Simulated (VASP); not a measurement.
Runs of VASP 6.6.1 on CuI. The structure is that of space group F-43m (No. 216), or close to it. The cells are those of the table. 

```tsv
task	cell	cutoff (eV)	gap on the mesh (eV)	pressure (GPa)
relaxation of cell and atoms	relaxed to 1 GPa from a = 4.259 Å, angles 60.0°, 2 atoms	600	1.74	1.0
relaxation of cell and atoms	relaxed to 10 GPa from a = 4.259 Å, angles 60.0°, 2 atoms	600	2.20	10.0
relaxation of cell and atoms	relaxed to 2 GPa from a = 4.259 Å, angles 60.0°, 2 atoms	600	1.80	2.0
single point	a = 4.202 Å, angles 60.0°, 2 atoms	520	1.80	(a)
single point	a = 4.047 Å, angles 60.0°, 2 atoms	520	(b)	9.9
```

Alike in all rows: level r2SCAN; potentials or basis VASP PAW PBE potentials, release 64 (Cu, I); no spin polarisation; k mesh 6 × 6 × 6; smearing gaussian 0.01 eV.

Question: Estimate the missing entries.

Answer: (a) 1.9; (b) 2.19.

Caveats: the PAW data sets were made with another functional, which shifts forces and pressure a little; spin-orbit coupling is left out, which moves the levels of the heavy elements; the cell is relaxed towards a set pressure, so the run minimises the enthalpy, not the energy (at least some runs); the cell stands under pressure (at least some runs).

A k mesh can miss the band edges, and the runs leave out spin-orbit coupling on I.

Wall time of the runs with 2 atoms in the input: r2SCAN single point (2 runs), 38 to 65 s each; r2SCAN cell relaxation (3 runs), 1.9 to 4.2 min each. They ran on one MPI rank of Intel Xeon 8481C or Intel Xeon Platinum 8259CL (Skylake/Cascade Lake). Launch command: `mpirun -np 1 vasp_std > vasp.out`. The times give a sense of scale, and aren't a controlled comparison. The hosts were shared, so the times are rough.
